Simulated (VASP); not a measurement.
## Ca: single point with r2SCAN

The system is Ca.

```
Ca
1.0
    -2.24000    2.24000    2.24000
     2.24000   -2.24000    2.24000
     2.24000    2.24000   -2.24000
Ca
1
Direct
  0.00000 0.00000 0.00000
```

This isn't the form of Ca at room conditions, which is fcc.

```yaml
Program: VASP 6.6.1
Task: single point
Functional: r2SCAN
Potentials_or_basis: VASP PAW PBE potentials, release 64 (Ca_sv)
Cutoff: 520 eV
k_mesh: 6 × 6 × 6
Occupations: gaussian, width 0.1 eV
Spin: no spin polarisation
Dipole_correction: no
Further_INCAR_settings: ALGO = Normal; EDIFF = 1e-06; NBANDS = 11
```

```json
{"Pressure": "-0.5 GPa", "Band gap on the k mesh": "zero (bands 5 and 6 overlap by 0.39 eV)"}
```

Levels at points of the mesh, in eV from the Fermi level:
```csv
k point,band 3,band 4,band 5,band 6,band 7,band 8
"(0.00, 0.00, 0.00)",-24.05,-24.05,-4.23,2.55,2.55,2.55
"(0.50, 0.00, 0.00)",-24.09,-24.05,-0.85,-0.20,1.56,3.48
"(0.50, 0.50, 0.50)",-24.14,-24.14,0.18,0.18,3.90,3.90
```

It took 59 s on 1 thread of Oxide Virtual Turin-like Processor, with other jobs on the host, peak memory 0.13 GiB.

Caveat: the PAW data sets were made with another functional, which shifts forces and pressure a little.
